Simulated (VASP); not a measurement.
# Pt in VASP: further runs, part 2 of 2

VASP 6.6.1. The steps go on from the part before.

**3. Single point, r2SCAN**

This run uses another cell than the first one.

The input, POSCAR:

```
Pt
1.0
    2.7871309958      0.0000000000      0.0000000000
    0.0000000000      2.7871309958      0.0000000000
    0.0000000000      0.0000000000     23.8832000000
Pt
5
Direct
    0.0000000000      0.0000000000      0.3349635539
    0.5000000000      0.5000000000      0.4174817767
    0.0000000000      0.0000000000      0.5000000000
    0.5000000000      0.5000000000      0.5825182233
    0.0000000000      0.0000000000      0.6650364461
```

The input, INCAR.step1:

```
PREC = Accurate
ENCUT = 520
ISMEAR = -1
SIGMA = 0.1
LREAL = False
LASPH = True
NELM = 80
LDIPOL = True
IDIPOL = 3
DIPOL = 0.5 0.5 0.500
NBANDS = 33
GGA = PE
ALGO = Normal
EDIFF = 1E-4
LWAVE = True
LCHARG = False
```

The input, INCAR.step2:

```
PREC = Accurate
ENCUT = 520
EDIFF = 1E-6
ISMEAR = -1
SIGMA = 0.1
LREAL = False
LASPH = True
NELM = 80
ALGO = Normal
ISIF = 2
LWAVE = False
LCHARG = True
LDIPOL = True
IDIPOL = 3
DIPOL = 0.5 0.5 0.500
METAGGA = R2SCAN
LMIXTAU = True
LELF = True
LVHAR = True
LVACPOTAV = True
NBANDS = 33
ISTART = 1
```

The input, KPOINTS:

```
Automatic mesh
0
Gamma
  13 13 1
```

Potentials or basis: VASP PAW PBE potentials, release 64 (Pt).

Run with:

```console
$ cat potpaw_PBE.64/Pt/POTCAR > POTCAR
$ cp INCAR.step1 INCAR
$ mpirun -np 1 vasp_std > vasp.out
$ cp INCAR.step2 INCAR
$ mpirun -np 1 vasp_std > vasp.out
```

OUTCAR:

```text
PREC = Accurate
   ENCUT = 520
   EDIFF = 1E-6
   ISMEAR = -1
   LREAL = False
   LASPH = True
   NELM = 80
   ISIF = 2
   METAGGA = R2SCAN
   ISTART = 1

 ion  position               nearest neighbor table
   1  0.000  0.000  0.335-   2 2.79   2 2.79   2 2.79   2 2.79
   2  0.500  0.500  0.417-   1 2.79   1 2.79   1 2.79   1 2.79   3 2.79   3 2.79   3 2.79   3 2.79

   3  0.000  0.000  0.500-   2 2.79   4 2.79   2 2.79   4 2.79   2 2.79   4 2.79   2 2.79   4 2.79

   4  0.500  0.500  0.583-   5 2.79   5 2.79   5 2.79   5 2.79   3 2.79   3 2.79   3 2.79   3 2.79

   5  0.000  0.000  0.665-   4 2.79   4 2.79   4 2.79   4 2.79

  LATTYP: Found a simple tetragonal cell.
 ALAT       =     2.7871309958
 C/A-ratio  =     8.5690984873

  Lattice vectors:

 A1 = (   2.7871309958,   0.0000000000,   0.0000000000)
 A2 = (   0.0000000000,   2.7871309958,   0.0000000000)
 A3 = (   0.0000000000,   0.0000000000,  23.8832000000)

Analysis of symmetry for initial positions (statically):
=====================================================================
 Subroutine PRICEL returns:
 Original cell was already a primitive cell.

 Routine SETGRP: Setting up the symmetry group for a
 simple tetragonal supercell.

 Subroutine GETGRP returns: Found 16 space group operations
 (whereof 16 operations were pure point group operations)
 out of a pool of 16 trial point group operations.

The static configuration has the point symmetry D_4h.

Analysis of symmetry for dynamics (positions and initial velocities):
=====================================================================
 Subroutine PRICEL returns:
 Original cell was already a primitive cell.

 Routine SETGRP: Setting up the symmetry group for a
 simple tetragonal supercell.

 Subroutine GETGRP returns: Found 16 space group operations
 (whereof 16 operations were pure point group operations)
 out of a pool of 16 trial point group operations.

[... 130 lines left out ...]
   LORBIT       =      0    0 simple, 1 ext, 2 COOP (PROOUT), +10 PAW based schemes
   METAGGA = R2SCAN    functional components
   LHFCALC =     F    Hartree Fock is set to
   AEXX    =    0.0000 exact exchange contribution
   IVDW    =     0    specifies the selected vdW correction
   LEPSILON=     F    determine dielectric tensor
   LRPA    =     F    only Hartree local field effects (RPA)
 non-spin polarized calculation
  energy-cutoff  :      520.00
  volume of cell :      185.53
 maximum number of plane-waves:      5027
 NGX is ok and might be reduce to    24

 dipolmoment           0.000000      0.000000     -0.000000 electrons x Angstroem

 number of electron      49.9999995 magnetization

 dipolmoment           0.000000      0.000000      0.000000 electrons x Angstroem

 Free energy of the ion-electron system (eV)
  ---------------------------------------------------
  ext. energy  EPLUGINS =         0.00000000
  ---------------------------------------------------
  free energy    TOTEN  =      -255.63252085 eV

  energy without entropy =     -255.36487070  energy(sigma->0) =     -255.49869578

 E-fermi :   1.0124     XC(G=0):  -6.7086

 val. band max:        1.0063615627   @ k =   0.4615   0.3846   0.0000
 cond. band min:       1.0197628889   @ k =   0.4615   0.0000   0.0000
 fundamental gap:      0.0134013263
 Fermi energy:         1.0123821029

 k-point     1 :       0.0000    0.0000    0.0000
  band No.  band energies     occupation
      1      -8.7958      2.00000
      2      -7.4191      2.00000
      3      -6.0972      2.00000
      4      -5.5390      2.00000
      5      -5.4680      2.00000
      6      -5.2580      2.00000
[... 853 lines left out ...]
     32       8.4451      0.00000
     33       9.8576      0.00000

 [... further k-points ...]

------------------------ aborting loop because EDIFF is reached ----------------------------------------

  FORCE on cell =-STRESS in cart. coord.  units (eV):
  Direction    XX          YY          ZZ          XY          YZ          ZX
  --------------------------------------------------------------------------------------
  -------------------------------------------------------------------------------------
  Total       -4.3823262     -4.3823262     -1.6368518      0.0000000      0.0000000      0.0000000
  in kB      -37.8449557    -37.8449557    -14.1355484      0.0000000      0.0000000      0.0000000
  external PRESSURE =     -29.9418199 kB  Pullay stress =       0.0000000 kB

 VOLUME and BASIS-vectors are now :
 -----------------------------------------------------------------------------
  energy-cutoff  :      520.00
  volume of cell :      185.53
      direct lattice vectors                 reciprocal lattice vectors
     2.787130996  0.000000000  0.000000000     0.358791891  0.000000000  0.000000000
     0.000000000  2.787130996  0.000000000     0.000000000  0.358791891  0.000000000
     0.000000000  0.000000000 23.883200000     0.000000000  0.000000000  0.041870436

 POSITION                                       TOTAL-FORCE (eV/Angst)
 -----------------------------------------------------------------------------------
      0.00000      0.00000      8.00000         0.000000      0.000000      0.321724
      1.39357      1.39357      9.97080        -0.000000      0.000000     -0.237356
      0.00000      0.00000     11.94160         0.000000      0.000000      0.000000
      1.39357      1.39357     13.91240         0.000000      0.000000      0.237356
      0.00000      0.00000     15.88320        -0.000000      0.000000     -0.321724
 -----------------------------------------------------------------------------------
    total drift:                                0.000000      0.000000      0.000000

  FREE ENERGIE OF THE ION-ELECTRON SYSTEM (eV)
  ---------------------------------------------------
  free  energy   TOTEN  =      -255.6325208505 eV

  energy  without entropy=     -255.3648707028  energy(sigma->0) =     -255.49869578

 vacuum level on the upper side and lower side of the slab         6.746         6.746
```

OUTCAR.step1:

```text
PREC = Accurate
   ENCUT = 520
   ISMEAR = -1
   LREAL = False
   LASPH = True
   NELM = 80
   GGA = PE
   EDIFF = 1E-4

[... 1101 lines left out ...]
      1.39357      1.39357     13.91240        -0.000000     -0.000000      0.235880
      0.00000      0.00000     15.88320        -0.000000      0.000000     -0.079708
 -----------------------------------------------------------------------------------
    total drift:                               -0.000000      0.000000      0.000000

  FREE ENERGIE OF THE ION-ELECTRON SYSTEM (eV)
  ---------------------------------------------------
  free  energy   TOTEN  =       -28.8541620295 eV

  energy  without entropy=      -28.5656265451  energy(sigma->0) =      -28.70989429

 vacuum level on the upper side and lower side of the slab         6.839         6.839
```

OSZICAR.step1:

```text
N       E                     dE             d eps       ncg     rms          rms(c)
DAV:   1     0.328383787873E+03    0.32838E+03   -0.22625E+04  1848   0.131E+03
DAV:   2    -0.147449501040E+02   -0.34313E+03   -0.31591E+03  2307   0.270E+02
DAV:   3    -0.304677654671E+02   -0.15723E+02   -0.14900E+02  2207   0.550E+01
DAV:   4    -0.307787209280E+02   -0.31096E+00   -0.31017E+00  2188   0.837E+00
DAV:   5    -0.307874235463E+02   -0.87026E-02   -0.87006E-02  2340   0.133E+00    0.238E+01
DAV:   6    -0.311743485498E+02   -0.38693E+00   -0.13507E+01  2065   0.246E+01    0.220E+01
DAV:   7    -0.320379834728E+02   -0.86363E+00   -0.15163E+01  2006   0.359E+01    0.167E+01
DAV:   8    -0.298704991630E+02    0.21675E+01   -0.10210E+01  2120   0.223E+01    0.829E+00
DAV:   9    -0.289398630923E+02    0.93064E+00   -0.41383E+00  2075   0.180E+01    0.428E+00
DAV:  10    -0.288952725330E+02    0.44591E-01   -0.22756E-01  2060   0.329E+00    0.253E+00
DAV:  11    -0.288557256187E+02    0.39547E-01   -0.12738E-01  2104   0.320E+00    0.671E-01
DAV:  12    -0.288556263039E+02    0.99315E-04   -0.79692E-03  2055   0.673E-01    0.500E-01
DAV:  13    -0.288542057789E+02    0.14205E-02   -0.48193E-03  2049   0.556E-01    0.135E-01
DAV:  14    -0.288541620295E+02    0.43749E-04   -0.67888E-04  1706   0.209E-01
   1 F= -.28854162E+02 E0= -.28709894E+02  d E =-.288535E+00
```

Wall time 17 min (1 thread of AMD EPYC 7R13 (Zen 3), shared host); peak memory 0.38 GiB.

What came out:

```yaml
Free_energy: -255.6325 eV
Largest_force: 0.322 eV/Å
Band_gap_on_the_k_mesh: zero (bands 25 and 26 overlap by 1.50 eV)
```

Forces on the atoms (eV/Å):
```
Pt   0.000  0.000  0.322
Pt   0.000  0.000 -0.237
Pt   0.000  0.000  0.000
Pt   0.000  0.000  0.237
Pt   0.000  0.000 -0.322
```

Caveat: the PAW data sets were made with another functional, which shifts forces and pressure a little; spin-orbit coupling is left out, which moves the levels of the heavy elements.

The gap in the log of VASP goes by the Fermi energy; the results here count the filled bands.